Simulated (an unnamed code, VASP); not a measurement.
Ag: VASP beside the unnamed code

INCAR

```
SYSTEM = Ag
PREC     = Accurate       ! precision mode
ENCUT    = 520            ! plane-wave cutoff, eV
EDIFF    = 1E-8           ! SCF threshold, eV
ISMEAR   = -1             ! smearing method
SIGMA    = 0.08           ! smearing width, eV
LREAL    = .FALSE.        ! projectors in reciprocal space
LASPH    = .TRUE.         ! aspherical terms in the spheres
NELM     = 60             ! most SCF steps
ALGO     = Normal         ! electronic algorithm
ISIF     = 2              ! what is computed and relaxed
LWAVE    = .FALSE.        ! write WAVECAR
LCHARG   = .FALSE.        ! write CHGCAR
GGA      = CA             ! functional
LEFG     = .TRUE.       
NBANDS   = 30             ! bands
```

Contents of KPOINTS:

```
regular mesh
0
G
  14 14 4
  0 0 0
```

Contents of POSCAR:

```
Ag
1.0
    2.8957876797      0.0000000000      0.0000000000
   -1.4478938399      2.5078256947      0.0000000000
    0.0000000000      0.0000000000     10.0332228354
Ag
4
Direct
    0.3333333333      0.6666666667      0.2500000000
    0.6666666667      0.3333333333      0.7500000000
    0.0000000000      0.0000000000      0.0000000000
    0.0000000000      0.0000000000      0.5000000000
```

Input for the unnamed code:

```yaml
crystal:
  lattice:
    - [2.8957876797, 0.0, 0.0]
    - [-1.4478938399, 2.5078256947, 0.0]
    - [0.0, 0.0, 10.0332228354]
  atoms:
    - { symbol: Ag, position: [0.3333333333, 0.6666666667, 0.25] }
    - { symbol: Ag, position: [0.6666666667, 0.3333333333, 0.75] }
    - { symbol: Ag, position: [0.0, 0.0, 0.0] }
    - { symbol: Ag, position: [0.0, 0.0, 0.5] }
kpoints:
  mp_grid: { grid: [14, 14, 4] }
scf:
  occupations: { method: fermi_dirac, width: 0.08 }
hamiltonian:
  xc: lda
  pseudopotentials: { kind: all_electron, datasets: crystal }
output:
  forces: true
  stress: true
  eigenvalues: true
  efg: { contact_densities: true }
```

Change from the starting cell: volume scaled by 1.01, crystal datasets.

Alike in both runs: task electric field gradients; functional LDA; k mesh 14 × 14 × 4; occupations fermi-dirac, width 0.08 eV; no spin polarisation.

```csv
,VASP,unnamed code
version,VASP 6.6.1,unnamed code
potentials or method,"VASP PAW LDA potentials, release 64 (Ag), cutoff 520 eV","all-electron PAW with datasets made for the crystal, scalar-relativistic"
```

|  | VASP | unnamed code | unnamed code less VASP |
| --- | --- | --- | --- |
| pressure (GPa) | -11.7 | -11.9 | -0.15 |
| traceless stress, the component that is largest in VASP (GPa) | -2.33 | -2.30 | +0.034 |
| size of Vzz on the site where it differs most (V/Å²) | 9.7 | 4.1 | -5.63 |

LDA's correlation is that of Perdew and Zunger in VASP and of Perdew and Wang (1992) in the unnamed code. The unnamed code ran all-electron here, and VASP with PAW potentials.

Time and hardware:

- unnamed code: 17 s of wall time on 1 thread of an Arm Neoverse V2, started by `dft run input.yaml --threads 1 --pin off --max-ram 6144MiB --backend cpu --events-out ev --progress --plain --runs-dir out`.

Each time is that of a single run on a shared host, so it is rough. A time includes anything else that the run computed. The unnamed code was a development build. These times show the scale of the cost.
